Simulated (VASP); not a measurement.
Crystal: Si6Ru.

```
Si Ru
1.0
     5.04169    0.00000    0.00000
     0.00000    5.04169    0.00000
     0.00000    0.00000    5.04169
Si Ru
6 1
Direct
  0.33860 0.00000 0.00000
  0.66140 0.00000 0.00000
  0.00000 0.33860 0.00000
  0.00000 0.66140 0.00000
  0.00000 0.00000 0.33860
  0.00000 0.00000 0.66140
  0.00000 0.00000 0.00000
```

The cell was generated, and may not be a known phase.

- Program: VASP 6.6.1
- Task: relaxation of cell and atoms
- Functional: PBE
- Potentials or basis: VASP PAW PBE potentials, release 64 (Si, Ru_pv)
- Cutoff: 500 eV
- k mesh: 3 × 3 × 3
- Occupations: gaussian, width 0.2 eV
- Spin: no spin polarisation

At the start: pressure 175.9 GPa; volume 18.31 Å³/atom.

How do energy, volume and symmetry change on relaxing?

Over 13 steps the energy falls by 6977.8 meV/atom and the volume is 44.33 Å³/atom (+142.2 %); space group Pm-3m (No. 221, to 0.1 Å) before and after.

Step by step:
```
step  energy change (eV)  largest force (eV/Å)  pressure (GPa)  volume (Å³)
   1              0.0000                2.9651          175.86       128.15
   2             -0.0650                1.2683          -23.22       978.94
   3            -45.3907                3.1000           -4.30       419.53
   4            -46.2479                3.8316           -3.13       387.83
   5            -47.1304                5.9254            1.46       319.07
   6            -47.1269                5.6593            0.72       326.71
   7            -47.0867                2.4722           -0.89       356.26
   8            -48.6043                0.1557           -2.47       338.61
   9            -48.6061                0.2582           -2.44       338.27
  10            -48.8371                0.3081           -0.23       312.11
  11            -48.8372                0.3150           -0.20       311.85
  12            -48.8412                0.2270            0.12       309.31
  13            -48.8446                0.0036           -0.01       310.33
```

Final structure:
```yaml
crystal:
  lattice:
    - [6.77027, 0.00000, 0.00000]
    - [0.00000, 6.77027, 0.00000]
    - [0.00000, 0.00000, 6.77027]
  atoms:
    - { symbol: Si, position: [0.34182, 0.00000, 0.00000] }
    - { symbol: Si, position: [0.65818, 0.00000, 0.00000] }
    - { symbol: Si, position: [0.00000, 0.34182, 0.00000] }
    - { symbol: Si, position: [0.00000, 0.65818, 0.00000] }
    - { symbol: Si, position: [0.00000, 0.00000, 0.34182] }
    - { symbol: Si, position: [0.00000, 0.00000, 0.65818] }
    - { symbol: Ru, position: [0.00000, 0.00000, 0.00000] }
```

Caveat: the k points lie up to 0.31 Å⁻¹ apart in the final cell, too coarse for converged energies and pressures of a metal; the volume moved by over 15 % at a fixed basis, so the end points are rough.

Cost: the PBE cell relaxation behind this (7 atoms in its input) took 6.4 min (wall time) on one MPI rank of Intel Xeon (Emerald Rapids). Command: `mpirun -np 1 vasp_std > vasp.out`. The host was shared, so the time is rough.
